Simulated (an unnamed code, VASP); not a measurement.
## One calculation of S, two programs

```
S
1.0
     3.42925    0.00000    0.00000
    -1.71462    2.96981    0.00000
     0.00000    0.00000    6.73887
S
4
Direct
  0.00000 0.00000 0.00000
  0.00000 0.00000 0.50000
  0.33333 0.66667 0.75000
  0.66667 0.33333 0.25000
```

Alike in both runs: task relaxation of cell and atoms; functional r2SCAN; k mesh 6 × 6 × 4; occupations gaussian, width 0.1 eV; no spin polarisation.

|  | VASP | unnamed code |
| --- | --- | --- |
| version | VASP 6.6.1 | unnamed code |
| potentials or method | VASP PAW PBE potentials, release 64 (S) | scalar-relativistic, plane waves, PAW |
| plane-wave cutoff (eV) | 600 | 500 |
| valence electrons in the cell | 24 | 24 |

The unnamed code gave:

* gap on the k mesh at the Fermi level, each at its own relaxed structure (eV): none
* relaxed volume (Å³/atom): 17.06
* relaxed length of the cell vector where the two differ most in proportion (Å): 3.414

Q: What did VASP give for the same quantities?

A: gap on the k mesh at the Fermi level, each at its own relaxed structure (eV): none; relaxed volume (Å³/atom): 17.01; relaxed length of the cell vector where the two differ most in proportion (Å): 3.411.

VASP's potentials were made for PBE, not for r2SCAN. A gap of «none» marks a metal or a gap that the smearing closes.
